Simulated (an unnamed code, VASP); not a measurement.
TiAl3 in VASP and in the unnamed code

Contents of INCAR:

```
SYSTEM = TiAl3
PREC = Accurate
ENCUT = 520
EDIFF = 1E-8
ISMEAR = -1
SIGMA = 0.05
LREAL = .False.
LASPH = .True.
NELM = 60
ALGO = Normal
ISIF = 2
LWAVE = .False.
LCHARG = .False.
GGA = PE
LEFG = .True.
NBANDS = 18
```

KPOINTS

```
regular mesh
0
Gamma
  15 15 15
  0 0 0
```

File POSCAR:

```
TiAl3
1.0
   -1.9111067713      1.9111067713      4.2806687947
    1.9111067713     -1.9111067713      4.2806687947
    1.9111067713      1.9111067713     -4.2806687947
Ti Al
1 3
Direct
    0.0000000000      0.0000000000      0.0000000000
    0.5000000000      0.5000000000      0.0000000000
    0.7500000000      0.2500000000      0.5000000000
    0.2500000000      0.7500000000      0.5000000000
```

Input for the unnamed code:

```yaml
crystal:
  lattice:
    - [-1.9111067713, 1.9111067713, 4.2806687947]
    - [1.9111067713, -1.9111067713, 4.2806687947]
    - [1.9111067713, 1.9111067713, -4.2806687947]
  atoms:
    - { symbol: Ti, position: [0.0, 0.0, 0.0] }
    - { symbol: Al, position: [0.5, 0.5, 0.0] }
    - { symbol: Al, position: [0.75, 0.25, 0.5] }
    - { symbol: Al, position: [0.25, 0.75, 0.5] }
kpoints:
  mp_grid: { grid: [15, 15, 15] }
  band_path:
    path:
      - [0.0, 0.0, 0.0]
      - [0.0, 0.0, 0.5]
      - [0.25, 0.25, 0.25]
      - [0.0, 0.5, 0.0]
      - [0.0, 0.0, 0.0]
      - [0.5, 0.5, -0.5]
      - [0.2998295147, 0.7001704853, -0.2998295147]
      - [-0.2998295147, 0.2998295147, 0.2998295147]
      - [0.0, 0.0, 0.0]
    npoints: 14
scf:
  occupations: { method: fermi_dirac, width: 0.05 }
hamiltonian:
  xc: pbe
  pseudopotentials: { kind: paw }
output:
  forces: true
  stress: true
  eigenvalues: true
  efg: { contact_densities: true }
  populations: true
  bader: true
  dos: { projected: true, de: 0.2, e_range: [-14, 8] }
  write_density: true
  write_potential: true
  elf: true
  volumetric_format: npy
```

Alike in both runs: task electric field gradients; functional PBE; k mesh 15 × 15 × 15; occupations fermi-dirac, width 0.05 eV; no spin polarisation.

```csv
,VASP,unnamed code
version,VASP 6.6.1,unnamed code
potentials or method,"VASP PAW PBE potentials, release 64 (Ti_sv, Al)","PAW with the unnamed code's default frozen-core files, scalar-relativistic"
plane-wave cutoff (eV),520,420
valence electrons in the cell,21,21
```

```csv
,VASP,unnamed code,unnamed code less VASP
pressure (GPa),2.1,2.1,+0.02
size of Vzz on the site where it differs most (V/Å²),25.6,27.1,+1.51
```

Time and hardware:

|  | VASP | unnamed code |
| --- | --- | --- |
| wall time | not given | 35 s |
| run on | 1 core | 1 thread |
| processor | virtual AMD Turin | Intel Xeon 6975P-C (Granite Rapids) |
| launch command | `mpirun -np 1 vasp_std > vasp.out` | `dft run input.yaml --threads 1 --pin off --max-ram 4096MiB --backend cpu --events-out ev --progress --plain --runs-dir out` |

Each run was timed once on a shared host, so it is rough. A time includes anything else that the run computed. The unnamed code was a development build. These times show the scale of the cost.
